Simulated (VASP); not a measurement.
Wanted: the native input for a VASP 6.6.1 run.

- Task: single point
- Functional: r2SCAN
- Potentials or basis: VASP PAW PBE potentials, release 64 (O, V_sv)
- Cutoff: 660 eV
- k mesh: 4 × 4 × 6
- Occupations: fermi-dirac, width 0.03 eV
- Spin: collinear spin, ferromagnetic start
- Starting moments: [0.0, 0.0, 0.0, 0.0, 0.92, 0.92] μB
- Fixed moment: 1.84 μB
- Hubbard terms: V d U = 1.9 eV
- Dipole correction: no
- Further INCAR settings: ALGO = Normal; EDIFF = 1e-06; NBANDS = 38

Crystal: VO2.

```xyz
6
Lattice="4.5170 0.0000 0.0000 0.0000 4.5170 0.0000 0.0000 0.0000 2.8720" Properties=species:S:1:pos:R:3 pbc="T T T"
O     1.3551    1.3551    0.0000
O     0.9034    3.6136    1.4360
O     3.1619    3.1619    0.0000
O     3.6136    0.9034    1.4360
V     0.0000    0.0000    0.0000
V     2.2585    2.2585    1.4360
```

These files were run (other wordings do the same):

POSCAR

```
VO2
1.0
    4.5170000000      0.0000000000      0.0000000000
    0.0000000000      4.5170000000      0.0000000000
    0.0000000000      0.0000000000      2.8720000000
O V
4 2
Direct
    0.3000000000      0.3000000000      0.0000000000
    0.2000000000      0.8000000000      0.5000000000
    0.7000000000      0.7000000000      0.0000000000
    0.8000000000      0.2000000000      0.5000000000
    0.0000000000      0.0000000000      0.0000000000
    0.5000000000      0.5000000000      0.5000000000
```

INCAR.step1

```
SYSTEM = VO2
PREC     = Accurate       ! precision mode
ENCUT    = 660            ! plane-wave cutoff, eV
ISMEAR   = -1             ! smearing method
SIGMA    = 0.03           ! smearing width, eV
LREAL    = .False.        ! projectors in reciprocal space
LASPH    = .True.         ! aspherical terms in the spheres
NELM     = 200            ! most SCF steps
ISPIN    = 2              ! spin polarisation
MAGMOM   = 0 0 0 0 0.92 0.92 ! initial moments
NUPDOWN  = 1.84           ! fixed moment
LMAXMIX  = 4              ! l up to which the mixer works
LDAU     = .True.         ! DFT+U
LDAUTYPE = 2            
LDAUL    = -1 2           ! shell
LDAUU    = 0 1.9          ! U, eV
LDAUJ    = 0 0          
NBANDS   = 38             ! bands
GGA      = PE             ! functional
ALGO     = Normal         ! electronic algorithm
EDIFF    = 1E-5           ! SCF threshold, eV
LWAVE    = .True.         ! write WAVECAR
LCHARG   = .False.        ! write CHGCAR
GGA_COMPAT= .False.
```

INCAR.step2

```
SYSTEM = VO2
PREC     = Accurate       ! precision mode
ENCUT    = 660            ! plane-wave cutoff, eV
EDIFF    = 1E-6           ! SCF threshold, eV
ISMEAR   = -1             ! smearing method
SIGMA    = 0.03           ! smearing width, eV
LREAL    = .False.        ! projectors in reciprocal space
LASPH    = .True.         ! aspherical terms in the spheres
NELM     = 200            ! most SCF steps
ALGO     = Normal         ! electronic algorithm
ISIF     = 2              ! what is computed and relaxed
LWAVE    = .False.        ! write WAVECAR
LCHARG   = .False.        ! write CHGCAR
ISPIN    = 2              ! spin polarisation
MAGMOM   = 0 0 0 0 0.92 0.92 ! initial moments
LORBIT   = 11             ! projections on sites
NUPDOWN  = 1.84           ! fixed moment
LMAXMIX  = 4              ! l up to which the mixer works
LDAU     = .True.         ! DFT+U
LDAUTYPE = 2            
LDAUL    = -1 2           ! shell
LDAUU    = 0 1.9          ! U, eV
LDAUJ    = 0 0          
LDAUPRINT= 1            
METAGGA  = R2SCAN         ! meta-GGA
LMIXTAU  = .True.       
NBANDS   = 38             ! bands
ISTART   = 1            
GGA_COMPAT= .False.
```

KPOINTS

```
regular mesh
0
Gamma
  4 4 6
  0 0 0
```

Potentials or basis: VASP PAW PBE potentials, release 64 (O, V_sv).

Run with:

```bash
$ cat potpaw_PBE.64/O/POTCAR potpaw_PBE.64/V_sv/POTCAR > POTCAR
$ cp INCAR.step1 INCAR
$ mpirun -np 1 vasp_std > vasp.out
$ cp INCAR.step2 INCAR
$ mpirun -np 1 vasp_std > vasp.out
```

Results of the run:

```json
{
 "Pressure": "6.2 GPa",
 "Largest force": "0.276 eV/Å",
 "Net moment": "1.84 μB per cell",
 "Site moments": "O -0.04; V +0.98 μB",
 "Valence electrons inside the program's atomic spheres": "O 5.11; V 11.42"
}
```

Caveat: the k points lie up to 0.36 Å⁻¹ apart; the PAW data sets were made with another functional, which shifts forces and pressure a little; the total moment is fixed, so each spin has its own Fermi level and the state may be an excited one.

Wall time 6.1 min on 1 thread of Oxide Virtual Turin-like Processor, on a shared host, peak memory 0.27 GiB.
